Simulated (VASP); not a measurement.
# LiGd (Pm-3m) in VASP: single point with PBE

Aim: the single point of LiGd with PBE.

Program: VASP 6.6.1. These are calculated values, not measurements. Logs are shortened: lines on timing, memory, paths and dates and some standing lists are left out, and cuts for length are marked.

## Step 1: The cell of the first run

It takes space group Pm-3m (No. 221, cubic). The conventional cell has a = 3.750 Å, b = 3.750 Å, c = 3.750 Å, α = 90.00°, β = 90.00°, γ = 90.00°. Within 4.3 Å of Li (site symmetry m-3m) lie 8 Gd at 3.25 Å and 6 Li at 3.75 Å. Within 4.3 Å of Gd (site symmetry m-3m) lie 8 Li at 3.25 Å and 6 Gd at 3.75 Å.

## Step 2: Single point, PBE, collinear spin, ferromagnetic start

INCAR

```
SYSTEM = LiGd
PREC = Accurate
ENCUT = 520
EDIFF = 1E-6
ISMEAR = 0
SIGMA = 0.1
LREAL = .FALSE.
LASPH = .TRUE.
NELM = 150
ALGO = Normal
ISIF = 2
LWAVE = .FALSE.
LCHARG = .TRUE.
ISPIN = 2
MAGMOM = 0 7.93
LORBIT = 11
LMAXMIX = 6
GGA = PE
LELF = .TRUE.
LVHAR = .TRUE.
NBANDS = 22
```

KPOINTS

```
regular mesh
0
G
  16 16 16
  0 0 0
```

POSCAR

```
LiGd
1.0
    3.7499138130      0.0000000000      0.0000000000
    0.0000000000      3.7499138130      0.0000000000
    0.0000000000      0.0000000000      3.7499138130
Li Gd
1 1
Direct
    0.5000000000      0.5000000000      0.5000000000
    0.0000000000      0.0000000000      0.0000000000
```

Potentials or basis: VASP PAW PBE potentials, release 64 (Li_sv, Gd).

On the command line:

```
$ cat potpaw_PBE.64/Li_sv/POTCAR potpaw_PBE.64/Gd/POTCAR > POTCAR
$ mpirun -np 1 vasp_std > vasp.out
```

OUTCAR:

```text
SYSTEM = LiGd
   PREC = Accurate
   ENCUT = 520
   EDIFF = 1E-6
   ISMEAR = 0
   LREAL = .FALSE.
   LASPH = .TRUE.
   NELM = 150
   ISIF = 2
   ISPIN = 2
   LORBIT = 11
   GGA = PE

 ion  position               nearest neighbor table
   1  0.500  0.500  0.500-
   2  0.000  0.000  0.000-

  LATTYP: Found a simple cubic cell.
 ALAT       =     3.7499138130

  Lattice vectors:

 A1 = (   3.7499138130,   0.0000000000,   0.0000000000)
 A2 = (   0.0000000000,   3.7499138130,   0.0000000000)
 A3 = (   0.0000000000,   0.0000000000,   3.7499138130)

Analysis of symmetry for initial positions (statically):
=====================================================================
 Subroutine PRICEL returns:
 Original cell was already a primitive cell.

 Routine SETGRP: Setting up the symmetry group for a
 simple cubic supercell.

 Subroutine GETGRP returns: Found 48 space group operations
 (whereof 48 operations were pure point group operations)
 out of a pool of 48 trial point group operations.

The static configuration has the point symmetry O_h .

Analysis of symmetry for dynamics (positions and initial velocities):
=====================================================================
 Subroutine PRICEL returns:
 Original cell was already a primitive cell.

 Routine SETGRP: Setting up the symmetry group for a
 simple cubic supercell.

 Subroutine GETGRP returns: Found 48 space group operations
 (whereof 48 operations were pure point group operations)
 out of a pool of 48 trial point group operations.

The dynamic configuration has the point symmetry O_h .

Analysis of structural, dynamic, and magnetic symmetry:
=====================================================================
 Subroutine PRICEL returns:
 Original cell was already a primitive cell.

 Routine SETGRP: Setting up the symmetry group for a
 simple cubic supercell.

 Subroutine GETGRP returns: Found 48 space group operations
 (whereof 48 operations were pure point group operations)
 out of a pool of 48 trial point group operations.

The overall configuration has the point symmetry O_h .

 Subroutine INISYM returns: Found 48 space group operations
 (whereof 48 operations are pure point group operations),
 and found     1 'primitive' translations

----------------------------------------------------------------------------------------

                                     Primitive cell

  volume of cell :      52.7307

  direct lattice vectors                    reciprocal lattice vectors
     3.749913813  0.000000000  0.000000000     0.266672796  0.000000000  0.000000000
     0.000000000  3.749913813  0.000000000     0.000000000  0.266672796  0.000000000
     0.000000000  0.000000000  3.749913813     0.000000000  0.000000000  0.266672796

  length of vectors
     3.749913813  3.749913813  3.749913813     0.266672796  0.266672796  0.266672796

  position of ions in fractional coordinates (direct lattice)
     0.500000000  0.500000000  0.500000000
     0.000000000  0.000000000  0.000000000

  ion indices of the primitive-cell ions
   primitive index   ion index
                 1           1
                 2           2

----------------------------------------------------------------------------------------

 KPOINTS: regular mesh

Automatic generation of k-mesh.
 Grid dimensions read from file:
 generate k-points for:   16   16   16

 Generating k-lattice:

  Cartesian coordinates                     Fractional coordinates (reciprocal lattice)
     0.016667050  0.000000000  0.000000000     0.062500000  0.000000000  0.000000000
     0.000000000  0.016667050  0.000000000     0.000000000  0.062500000  0.000000000
     0.000000000  0.000000000  0.016667050     0.000000000  0.000000000  0.062500000

  Length of vectors
     0.016667050  0.016667050  0.016667050

  Shift w.r.t. Gamma in fractional coordinates (k-lattice)
     0.000000000  0.000000000  0.000000000

 Subroutine IBZKPT returns following result:
 ===========================================

 Found    165 irreducible k-points:

 Following reciprocal coordinates:
            Coordinates               Weight
  0.000000  0.000000  0.000000      1.000000
  0.062500  0.000000  0.000000      6.000000
  0.125000  0.000000  0.000000      6.000000
  0.187500  0.000000  0.000000      6.000000
  0.250000  0.000000  0.000000      6.000000
  0.312500  0.000000  0.000000      6.000000
[... 16 lines left out ...]
  0.437500  0.125000  0.000000     24.000000
  0.500000  0.125000  0.000000     12.000000
 [... further k-points ...]
   k-points           NKPTS =    165   k-points in BZ     NKDIM =    165   number of bands    NBANDS=     22
   number of dos      NEDOS =    301   number of ions     NIONS =      2
   total plane-waves  NPLWV =  21952
   dimension x,y,z NGX =    28 NGY =   28 NGZ =   28
   dimension x,y,z NGXF=    56 NGYF=   56 NGZF=   56
   ions per type =               1   1
   NGX,Y,Z   is equivalent  to a cutoff of  12.41, 12.41, 12.41 a.u.
   NGXF,Y,Z  is equivalent  to a cutoff of  24.83, 24.83, 24.83 a.u.
 SYSTEM =  LiGd
   PREC   = accura    normal or accurate (medium, high low for compatibility)
   ISTART =      0    job   : 0-new  1-cont  2-samecut
   ICHARG =      2    charge: 1-file 2-atom 10-const
   ISPIN  =      2    spin polarized calculation?
   LNONCOLLINEAR =      F non collinear calculations
   LSORBIT =      F    spin-orbit coupling
   LASPH  =      T    aspherical Exc in radial PAW
   ENCUT  =  520.0 eV  38.22 Ry    6.18 a.u.   6.97  6.97  6.97*2*pi/ulx,y,z
   NELM   =    150;   NELMIN=  2; NELMDL= -5     # of ELM steps
   EDIFF  = 0.1E-05   stopping-criterion for ELM
   LREAL  =      F    real-space projection
   EDIFFG = 0.1E-04   stopping-criterion for IOM
   NSW    =      0    number of steps for IOM
   IBRION =     -1    ionic relax: 0-MD 1-quasi-New 2-CG
   NFREE  =      0    steps in history (QN), initial steepest desc. (CG)
   ISIF   =      2    stress and relaxation
   ISYM   =      2    0-nonsym 1-usesym 2-fastsym
   POTIM  = 0.5000    time-step for ionic-motion
   TEBEG  =    0.0;   TEEND  =   0.0 temperature during run
   PSTRESS=    0.0 pullay stress
   NELECT =      21.0000    total number of electrons
   NUPDOWN=      -1.0000    fix difference up-down
   EMIN   =  10.00;   EMAX   =-10.00  energy-range for DOS
   EFERMI =   0.00;   METHOD = LEGACY
   ISMEAR =     0;   SIGMA  =   0.10  broadening in eV -4-tet -1-fermi 0-gaus
   EFERMI_NEDOS =   21; number of points for ismear=-14 and -15
   IALGO  =     38    algorithm
   IMIX   =      4    mixing-type and parameters
     AMIX     =   0.40;   BMIX     =  1.00
     AMIX_MAG =   1.60;   BMIX_MAG =  1.00
  volume/ion in A,a.u.               =      26.37       177.92
  Fermi-wavevector in a.u.,A,eV,Ry     =   1.204463  2.276104 19.738381  1.450730
  Thomas-Fermi vector in A             =   2.340187
   LORBIT       =     11    0 simple, 1 ext, 2 COOP (PROOUT), +10 PAW based schemes
   GGA     = PE    functional components
   LHFCALC =     F    Hartree Fock is set to
   AEXX    =    0.0000 exact exchange contribution
   IVDW    =     0    specifies the selected vdW correction
   LEPSILON=     F    determine dielectric tensor
   LRPA    =     F    only Hartree local field effects (RPA)
 spin polarized calculation
 Gauss-broadening in eV      SIGMA  =   0.10
  energy-cutoff  :      520.00
  volume of cell :       52.73
 maximum number of plane-waves:      1452
 NGX is ok and might be reduce to    28
   NGX = 13   NGY = 13   NGZ = 13

 number of electron      20.9999972 magnetization       7.7291650

 Free energy of the ion-electron system (eV)
  ---------------------------------------------------
  ext. energy  EPLUGINS =         0.00000000
  ---------------------------------------------------
  free energy    TOTEN  =       -13.35550406 eV

  energy without entropy =      -13.34095194  energy(sigma->0) =      -13.34822800

 E-fermi :   2.0386     XC(G=0):  -8.9544

 val. band max:        2.0349600401   @ k =   0.3750   0.1875   0.0625
 cond. band min:       2.0398140869   @ k =   0.5000   0.3750   0.2500
 fundamental gap:      0.0048540469
 Fermi energy:         2.0385782522

 spin component 1

 k-point     1 :       0.0000    0.0000    0.0000
  band No.  band energies     occupation
      1     -43.5949      1.00000
      2     -43.4111      1.00000
      3     -20.6623      1.00000
      4     -20.6623      1.00000
      5     -20.6623      1.00000
      6      -2.9246      1.00000
[... 14 lines left out ...]
     21       7.3585      0.00000
     22      13.2665      0.00000

 k-point     2 :       0.0625    0.0000    0.0000
  band No.  band energies     occupation
      1     -43.5947      1.00000
      2     -43.4108      1.00000
      3     -20.6723      1.00000
      4     -20.6614      1.00000
      5     -20.6614      1.00000
      6      -2.9272      1.00000
[... 542 lines left out ...]
 k-point    24 :       0.5000    0.1250    0.0000
  band No.  band energies     occupation
      1     -43.5892      1.00000
      2     -43.4023      1.00000
      3     -20.9137      1.00000
      4     -20.6770      1.00000
      5     -20.6365      1.00000
      6      -2.9729      1.00000
[... 14 lines left out ...]
     21      10.4167      0.00000
     22      11.8118      0.00000

 [... further k-points ...]

 spin component 2

 k-point     1 :       0.0000    0.0000    0.0000
  band No.  band energies     occupation
      1     -43.5788      1.00000
      2     -40.1688      1.00000
      3     -18.2891      1.00000
      4     -18.2891      1.00000
      5     -18.2891      1.00000
      6      -1.7991      1.00000
[... 14 lines left out ...]
     21       7.8753      0.00000
     22      13.9301      0.00000

 k-point     2 :       0.0625    0.0000    0.0000
  band No.  band energies     occupation
      1     -43.5788      1.00000
      2     -40.1683      1.00000
      3     -18.3014      1.00000
      4     -18.2880      1.00000
      5     -18.2880      1.00000
      6      -1.7476      1.00000
[... 542 lines left out ...]
 k-point    24 :       0.5000    0.1250    0.0000
  band No.  band energies     occupation
      1     -43.5781      1.00000
      2     -40.1517      1.00000
      3     -18.5941      1.00000
      4     -18.3054      1.00000
      5     -18.2560      1.00000
      6       0.2675      1.00000
[... 14 lines left out ...]
     21      11.2283      0.00000
     22      12.2967      0.00000

 [... further k-points ...]
[... 5 lines left out ...]
  --------------------------------------------------------------------------------------
  -------------------------------------------------------------------------------------
  Total       -0.0552357     -0.0552357     -0.0552357      0.0000000      0.0000000      0.0000000
  in kB       -1.6782887     -1.6782887     -1.6782887      0.0000000      0.0000000      0.0000000
  external PRESSURE =      -1.6782887 kB  Pullay stress =       0.0000000 kB

 VOLUME and BASIS-vectors are now :
 -----------------------------------------------------------------------------
  energy-cutoff  :      520.00
  volume of cell :       52.73
      direct lattice vectors                 reciprocal lattice vectors
     3.749913813  0.000000000  0.000000000     0.266672796  0.000000000  0.000000000
     0.000000000  3.749913813  0.000000000     0.000000000  0.266672796  0.000000000
     0.000000000  0.000000000  3.749913813     0.000000000  0.000000000  0.266672796

 POSITION                                       TOTAL-FORCE (eV/Angst)
 -----------------------------------------------------------------------------------
      1.87496      1.87496      1.87496         0.000000      0.000000      0.000000
      0.00000      0.00000      0.00000         0.000000      0.000000      0.000000
 -----------------------------------------------------------------------------------
    total drift:                                0.000000      0.000000      0.000000

  FREE ENERGIE OF THE ION-ELECTRON SYSTEM (eV)
  ---------------------------------------------------
  free  energy   TOTEN  =       -13.3555040623 eV

  energy  without entropy=      -13.3409519379  energy(sigma->0) =      -13.34822800

 total charge

# of ion       s       p       d       f       tot
--------------------------------------------------
    1        2.047   0.055   0.000   0.000   2.103
    2        2.065   5.571   0.525   7.003  15.163
--------------------------------------------------
tot          4.112   5.626   0.525   7.003  17.266

 magnetization (x)

# of ion       s       p       d       f       tot
--------------------------------------------------
    1        0.000   0.007   0.000   0.000   0.007
    2        0.007  -0.066   0.234   6.805   6.979
--------------------------------------------------
tot          0.008  -0.059   0.234   6.805   6.987
```

Wall time 8.3 min (1 thread of AMD EPYC 9R45 (Zen 5), shared host); peak memory 0.38 GiB.

Results:

```yaml
Free_energy: -13.3555 eV
Net_moment: 7.73 μB per cell
Site_moments: Li +0.01; Gd +6.98 μB
Valence_electrons_inside_the_program's_atomic_spheres: Li 2.10; Gd 15.16
```

Caveat: the cutoff is under 1.25 times the usual one of these potentials, so pressure, stress and relaxed cells hold a basis-set (Pulay) error; spin-orbit coupling is left out, which moves the levels of the heavy elements; without U or exact exchange the f levels are misplaced, which can close gaps and shift moments and volumes. The state reached can hang on the start; a lower one may exist.
